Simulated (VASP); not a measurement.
# TiN in VASP: single point with PBE

Aim: the single point of TiN with PBE.

All numbers are computed with VASP 6.6.1; they aren't measurements. Logs are shortened: lines on timing, memory, paths and dates and some standing lists are left out, and cuts for length are marked.

## 1. The cell of the first run

The cell holds a slab with vacuum, 16 atoms: a = 6.266 Å, b = 6.266 Å, c = 25.431 Å, α = 90.00°, β = 90.00°, γ = 120.00°.

## 2. Single point, PBE

INCAR reads:

```
ALGO = Normal
DIPOL = 0.5 0.5 0.684
EDIFF = 1E-6
ENCUT = 520
GGA = PE
GGA_COMPAT = F
IDIPOL = 3
ISIF = 2
ISMEAR = 1
LASPH = T
LCHARG = T
LDIPOL = T
LELF = T
LREAL = F
LVACPOTAV = T
LVHAR = T
LWAVE = F
NBANDS = 82
NELM = 120
NELMDL = -8
PREC = Accurate
SIGMA = 0.1
```

KPOINTS reads:

```
k-points
0
Gamma
  6 6 1
```

POSCAR reads:

```
TiN
1.0
    0.0000000292      6.2656418409      0.0000000000
   -5.4262050198     -3.1328208952      0.0000000000
    0.0000000000      0.0000000000     25.4309381665
Ti N
8 8
Direct
    0.0000000000      1.0000000000      0.6363851692
   -0.0251896726      0.5049492901      0.6158296408
    0.5301389627      1.0251896726      0.6158296408
    0.4950507099      0.4698610373      0.6158296408
    0.3581164077      0.1741582536      0.7199654375
    0.3333333333      0.6666666667      0.7142156585
    0.8258417464      0.1839581541      0.7199654375
    0.8160418459      0.6418835923      0.7199654375
    0.1698562764      0.3594025700      0.6500529174
    0.1895462936      0.8301437236      0.6500529174
    0.6666666667      0.3333333333      0.6655763639
    0.6405974300      0.8104537064      0.6500529174
    0.4923369598      0.4992792404      0.7478024095
    0.5007207596     -0.0069422806      0.7478024095
    0.0069422806      0.5076630402      0.7478024095
    0.0000000000      0.0000000000      0.7257378225
```

Potentials or basis: VASP PAW PBE potentials, release 64 (Ti_sv, N).

Launch:

```bash
$ cat potpaw_PBE.64/Ti_sv/POTCAR potpaw_PBE.64/N/POTCAR > POTCAR
$ mpirun -np 1 vasp_std > vasp.out
```

OUTCAR:

```text
EDIFF = 1E-6
   ENCUT = 520
   GGA = PE
   ISIF = 2
   ISMEAR = 1
   LASPH = T
   LREAL = F
   NELM = 120
   NELMDL = -8
   PREC = Accurate

 ion  position               nearest neighbor table
   1  0.000  0.000  0.636-   9 1.98  12 1.98  10 1.98  16 2.27   8 2.88   5 2.88   7 2.88
   2  0.975  0.505  0.616-  10 1.99   9 2.05  11 2.10   3 2.90   4 2.90
   3  0.530  0.025  0.616-  12 1.99  10 2.05  11 2.10   2 2.90   4 2.90
   4  0.495  0.470  0.616-   9 1.99  12 2.05  11 2.10   3 2.90   2 2.90
   5  0.358  0.174  0.720-  14 1.90  13 1.91  16 1.95  11 2.17   1 2.88   8 2.90   7 2.90
   6  0.333  0.667  0.714-  15 1.97  14 1.97  13 1.97  10 2.33   9 2.33  12 2.33
   7  0.826  0.184  0.720-  15 1.90  14 1.91  16 1.95  11 2.17   1 2.88   8 2.90   5 2.90
   8  0.816  0.642  0.720-  13 1.90  15 1.91  16 1.95  11 2.17   1 2.88   5 2.90   7 2.90
   9  0.170  0.359  0.650-   1 1.98   4 1.99   2 2.05   6 2.33
  10  0.190  0.830  0.650-   1 1.98   2 1.99   3 2.05   6 2.33
  11  0.667  0.333  0.666-   3 2.10   2 2.10   4 2.10   7 2.17   5 2.17   8 2.17
  12  0.641  0.810  0.650-   1 1.98   3 1.99   4 2.05   6 2.33
  13  0.492  0.499  0.748-   8 1.90   5 1.91   6 1.97
  14  0.501  0.993  0.748-   5 1.90   7 1.91   6 1.97
  15  0.007  0.508  0.748-   7 1.90   8 1.91   6 1.97
  16  0.000  0.000  0.726-   8 1.95   5 1.95   7 1.95   1 2.27

  LATTYP: Found a hexagonal cell.
 ALAT       =     6.2656418409
 C/A-ratio  =     4.0587921896

  Lattice vectors:

 A1 = (   0.0000000292,   6.2656418409,   0.0000000000)
 A2 = (  -5.4262050198,  -3.1328208952,   0.0000000000)
 A3 = (   0.0000000000,   0.0000000000,  25.4309381665)

Analysis of symmetry for initial positions (statically):
=====================================================================
 Subroutine PRICEL returns:
 Original cell was already a primitive cell.

 Routine SETGRP: Setting up the symmetry group for a
 hexagonal supercell.

 Subroutine GETGRP returns: Found  3 space group operations
 (whereof  3 operations were pure point group operations)
 out of a pool of 24 trial point group operations.

The static configuration has the point symmetry C_3 .

Analysis of symmetry for dynamics (positions and initial velocities):
=====================================================================
 Subroutine PRICEL returns:
 Original cell was already a primitive cell.

 Routine SETGRP: Setting up the symmetry group for a
 hexagonal supercell.

 Subroutine GETGRP returns: Found  3 space group operations
 (whereof  3 operations were pure point group operations)
 out of a pool of 24 trial point group operations.

The dynamic configuration has the point symmetry C_3 .

 Subroutine INISYM returns: Found  3 space group operations
 (whereof  3 operations are pure point group operations),
 and found     1 'primitive' translations

----------------------------------------------------------------------------------------

                                     Primitive cell

  volume of cell :     864.6177

  direct lattice vectors                    reciprocal lattice vectors
     0.000000029  6.265641841  0.000000000    -0.092145430  0.159600569  0.000000000
    -5.426205020 -3.132820895  0.000000000    -0.184290862  0.000000001  0.000000000
     0.000000000  0.000000000 25.430938166     0.000000000  0.000000000  0.039322183

  length of vectors
     6.265641841  6.265641841 25.430938166     0.184290862  0.184290862  0.039322183

  position of ions in fractional coordinates (direct lattice)
     0.000000000  0.000000000  0.636385169
     0.974810327  0.504949290  0.615829641
     0.530138963  0.025189673  0.615829641
     0.495050710  0.469861037  0.615829641
     0.358116408  0.174158254  0.719965438
     0.333333333  0.666666667  0.714215659
[... 8 lines left out ...]
     0.006942281  0.507663040  0.747802409
     0.000000000  0.000000000  0.725737823

  ion indices of the primitive-cell ions
   primitive index   ion index
                 1           1
                 2           2
                 3           3
                 4           4
                 5           5
                 6           6
[... 8 lines left out ...]
                15          15
                16          16

----------------------------------------------------------------------------------------

 KPOINTS: k-points

Automatic generation of k-mesh.
 Grid dimensions read from file:
 generate k-points for:    6    6    1

 Generating k-lattice:

  Cartesian coordinates                     Fractional coordinates (reciprocal lattice)
    -0.015357572  0.026600095  0.000000000     0.166666667  0.000000000  0.000000000
    -0.030715144  0.000000000  0.000000000     0.000000000  0.166666667  0.000000000
     0.000000000  0.000000000  0.039322183     0.000000000  0.000000000  1.000000000

  Length of vectors
     0.030715144  0.030715144  0.039322183

  Shift w.r.t. Gamma in fractional coordinates (k-lattice)
     0.000000000  0.000000000  0.000000000

 Subroutine IBZKPT returns following result:
 ===========================================

 Found      8 irreducible k-points:

 Following reciprocal coordinates:
            Coordinates               Weight
  0.000000  0.000000  0.000000      1.000000
  0.166667 -0.000000  0.000000      6.000000
  0.333333 -0.000000  0.000000      6.000000
  0.500000 -0.000000  0.000000      3.000000
  0.166667  0.166667  0.000000      6.000000
  0.333333  0.166667  0.000000      6.000000
 -0.333333  0.500000  0.000000      6.000000
  0.333333  0.333333  0.000000      2.000000
   k-points           NKPTS =      8   k-points in BZ     NKDIM =      8   number of bands    NBANDS=     82
   number of dos      NEDOS =    301   number of ions     NIONS =     16
   total plane-waves  NPLWV = 442368
   dimension x,y,z NGX =    48 NGY =   48 NGZ =  192
   dimension x,y,z NGXF=    96 NGYF=   96 NGZF=  384
   ions per type =               8   8
   NGX,Y,Z   is equivalent  to a cutoff of  12.74, 12.74, 12.55 a.u.
   NGXF,Y,Z  is equivalent  to a cutoff of  25.47, 25.47, 25.10 a.u.
 SYSTEM =  unknown system
   PREC   = accura    normal or accurate (medium, high low for compatibility)
   ISTART =      0    job   : 0-new  1-cont  2-samecut
   ICHARG =      2    charge: 1-file 2-atom 10-const
   ISPIN  =      1    spin polarized calculation?
   LNONCOLLINEAR =      F non collinear calculations
   LSORBIT =      F    spin-orbit coupling
   LASPH  =      T    aspherical Exc in radial PAW
   ENCUT  =  520.0 eV  38.22 Ry    6.18 a.u.  11.65 11.65 47.28*2*pi/ulx,y,z
   NELM   =    120;   NELMIN=  2; NELMDL= -8     # of ELM steps
   EDIFF  = 0.1E-05   stopping-criterion for ELM
   LREAL  =      F    real-space projection
   EDIFFG = 0.1E-04   stopping-criterion for IOM
   NSW    =      0    number of steps for IOM
   IBRION =     -1    ionic relax: 0-MD 1-quasi-New 2-CG
   NFREE  =      0    steps in history (QN), initial steepest desc. (CG)
   ISIF   =      2    stress and relaxation
   ISYM   =      2    0-nonsym 1-usesym 2-fastsym
   POTIM  = 0.5000    time-step for ionic-motion
   TEBEG  =    0.0;   TEEND  =   0.0 temperature during run
   PSTRESS=    0.0 pullay stress
   NELECT =     136.0000    total number of electrons
   NUPDOWN=      -1.0000    fix difference up-down
   EMIN   =  10.00;   EMAX   =-10.00  energy-range for DOS
   EFERMI =   0.00;   METHOD = LEGACY
   ISMEAR =     1;   SIGMA  =   0.10  broadening in eV -4-tet -1-fermi 0-gaus
   EFERMI_NEDOS =   21; number of points for ismear=-14 and -15
   IALGO  =     38    algorithm
   IMIX   =      4    mixing-type and parameters
     AMIX     =   0.40;   BMIX     =  1.00
     AMIX_MAG =   1.60;   BMIX_MAG =  1.00
  volume/ion in A,a.u.               =      54.04       364.67
  Fermi-wavevector in a.u.,A,eV,Ry     =   0.883717  1.669983 10.625542  0.780955
  Thomas-Fermi vector in A             =   2.004520
   LORBIT       =      0    0 simple, 1 ext, 2 COOP (PROOUT), +10 PAW based schemes
   GGA     = PE    functional components
   LHFCALC =     F    Hartree Fock is set to
   AEXX    =    0.0000 exact exchange contribution
   IVDW    =     0    specifies the selected vdW correction
   LEPSILON=     F    determine dielectric tensor
   LRPA    =     F    only Hartree local field effects (RPA)
 non-spin polarized calculation
 Methfessel and Paxton  Order N= 1 SIGMA  =   0.10
  energy-cutoff  :      520.00
  volume of cell :      864.62
 maximum number of plane-waves:     23369
 NGX is ok and might be reduce to    48
   NGX = 23   NGY = 23   NGZ = 95

 dipolmoment           0.000000      0.000000     -0.512827 electrons x Angstroem

 number of electron     136.0000019 magnetization

 dipolmoment           0.000000      0.000000      0.184683 electrons x Angstroem

 Free energy of the ion-electron system (eV)
  ---------------------------------------------------
  ext. energy  EPLUGINS =         0.00000000
  ---------------------------------------------------
  free energy    TOTEN  =      -143.29905677 eV

  energy without entropy =     -143.30282782  energy(sigma->0) =     -143.30031379

 E-fermi :  -1.8242     XC(G=0):  -3.1816

 val. band max:       -1.8840012095   @ k =   0.3333   0.1667   0.0000
 cond. band min:      -1.7991690948   @ k =  -0.3333   0.5000   0.0000
 fundamental gap:      0.0848321147
 Fermi energy:        -1.8241622699

 k-point     1 :       0.0000    0.0000    0.0000
  band No.  band energies     occupation
      1     -59.7620      2.00000
      2     -59.5271      2.00000
      3     -59.4834      2.00000
      4     -59.4834      2.00000
      5     -59.3535      2.00000
      6     -59.3154      2.00000
[... 72 lines left out ...]
     79      -0.3646     -0.00000
     80      -0.3223     -0.00000

 k-point     2 :       0.1667   -0.0000    0.0000
  band No.  band energies     occupation
      1     -59.7617      2.00000
      2     -59.5260      2.00000
      3     -59.4848      2.00000
      4     -59.4834      2.00000
      5     -59.3523      2.00000
      6     -59.3166      2.00000
[... 72 lines left out ...]
     79      -0.3832     -0.00000
     80      -0.3485     -0.00000

 k-point     3 :       0.3333   -0.0000    0.0000
  band No.  band energies     occupation
      1     -59.7613      2.00000
      2     -59.5234      2.00000
      3     -59.4879      2.00000
      4     -59.4834      2.00000
      5     -59.3496      2.00000
      6     -59.3192      2.00000
[... 72 lines left out ...]
     79      -0.3996     -0.00000
     80      -0.3389     -0.00000

 k-point     4 :       0.5000   -0.0000    0.0000
  band No.  band energies     occupation
      1     -59.7611      2.00000
      2     -59.5219      2.00000
      3     -59.4896      2.00000
      4     -59.4834      2.00000
      5     -59.3480      2.00000
      6     -59.3207      2.00000
[... 72 lines left out ...]
     79      -0.4369     -0.00000
     80      -0.3524     -0.00000

 k-point     5 :       0.1667    0.1667    0.0000
  band No.  band energies     occupation
      1     -59.7614      2.00000
      2     -59.5241      2.00000
      3     -59.4871      2.00000
      4     -59.4833      2.00000
      5     -59.3503      2.00000
      6     -59.3184      2.00000
[... 72 lines left out ...]
     79      -0.4635     -0.00000
     80      -0.3568     -0.00000

 k-point     6 :       0.3333    0.1667    0.0000
  band No.  band energies     occupation
      1     -59.7611      2.00000
      2     -59.5219      2.00000
      3     -59.4898      2.00000
      4     -59.4832      2.00000
      5     -59.3480      2.00000
      6     -59.3206      2.00000
[... 72 lines left out ...]
     79      -0.5219     -0.00000
     80      -0.3445     -0.00000

 k-point     7 :      -0.3333    0.5000    0.0000
  band No.  band energies     occupation
      1     -59.7611      2.00000
      2     -59.5219      2.00000
      3     -59.4898      2.00000
      4     -59.4832      2.00000
      5     -59.3480      2.00000
      6     -59.3206      2.00000
[... 72 lines left out ...]
     79      -0.5103     -0.00000
     80      -0.3470     -0.00000

 k-point     8 :       0.3333    0.3333    0.0000
  band No.  band energies     occupation
      1     -59.7610      2.00000
      2     -59.5210      2.00000
      3     -59.4909      2.00000
      4     -59.4831      2.00000
      5     -59.3472      2.00000
      6     -59.3213      2.00000
[... 72 lines left out ...]
     79      -0.5228     -0.00000
     80      -0.4092     -0.00000
 [bands above 80 left out]

------------------------ aborting loop because EDIFF is reached ----------------------------------------

  FORCE on cell =-STRESS in cart. coord.  units (eV):
  Direction    XX          YY          ZZ          XY          YZ          ZX
  --------------------------------------------------------------------------------------
  -------------------------------------------------------------------------------------
  Total       -3.3124541     -3.3124541     -4.5467773      0.0000008     -0.0000000     -0.0000000
  in kB       -6.1381332     -6.1381332     -8.4253921      0.0000016     -0.0000000     -0.0000000
  external PRESSURE =      -6.9005529 kB  Pullay stress =       0.0000000 kB

 VOLUME and BASIS-vectors are now :
 -----------------------------------------------------------------------------
  energy-cutoff  :      520.00
  volume of cell :      864.62
      direct lattice vectors                 reciprocal lattice vectors
     0.000000029  6.265641841  0.000000000    -0.092145430  0.159600569  0.000000000
    -5.426205020 -3.132820895  0.000000000    -0.184290862  0.000000001  0.000000000
     0.000000000  0.000000000 25.430938166     0.000000000  0.000000000  0.039322183

 POSITION                                       TOTAL-FORCE (eV/Angst)
 -----------------------------------------------------------------------------------
      0.00000      0.00000     16.18387        -0.000000      0.000000     -0.198830
     -2.73996      4.52590     15.66113         0.217245      0.738207      1.428288
     -0.13668      3.24275     15.66113         0.530684     -0.557243      1.428288
     -2.54956      1.62982     15.66113        -0.747929     -0.180964      1.428288
     -0.94502      1.69822     18.30940        -0.052844      0.055283     -0.136224
     -3.61747      0.00000     18.16317        -0.000000      0.000000      0.235084
[... 8 lines left out ...]
     -2.75468     -1.54692     19.01732        -0.091944      0.123860      0.057593
      0.00000      0.00000     18.45619        -0.000000     -0.000000     -0.224325
 -----------------------------------------------------------------------------------
    total drift:                                0.000001      0.000002      0.000630

  FREE ENERGIE OF THE ION-ELECTRON SYSTEM (eV)
  ---------------------------------------------------
  free  energy   TOTEN  =      -143.2990567734 eV

  energy  without entropy=     -143.3028278185  energy(sigma->0) =     -143.30031379

 vacuum level on the upper side and lower side of the slab         3.377         2.395
```

Run time: 37 min. Hardware: 1 thread of Oxide Virtual Turin-like, shared host; peak memory 1 GiB.

Results:

```yaml
Free_energy: -143.2991 eV
Largest_force: 1.622 eV/Å
Band_gap_on_the_k_mesh: zero (bands 68 and 69 overlap by 0.01 eV)
```

Forces on the atoms (eV/Å):
```
Ti   0.000  0.000 -0.199
Ti   0.217  0.738  1.428
Ti   0.531 -0.557  1.428
Ti  -0.748 -0.181  1.428
Ti  -0.053  0.055 -0.136
Ti   0.000  0.000  0.235
Ti  -0.021 -0.073 -0.136
Ti   0.074  0.018 -0.136
N   -0.264  0.005 -0.959
N    0.137  0.226 -0.959
N    0.000  0.000 -0.983
N    0.128 -0.232 -0.959
N   -0.061 -0.142  0.058
N    0.153  0.018  0.058
N   -0.092  0.124  0.058
N    0.000  0.000 -0.224
```

The gap in the log of VASP goes by the Fermi energy; the results here count the filled bands.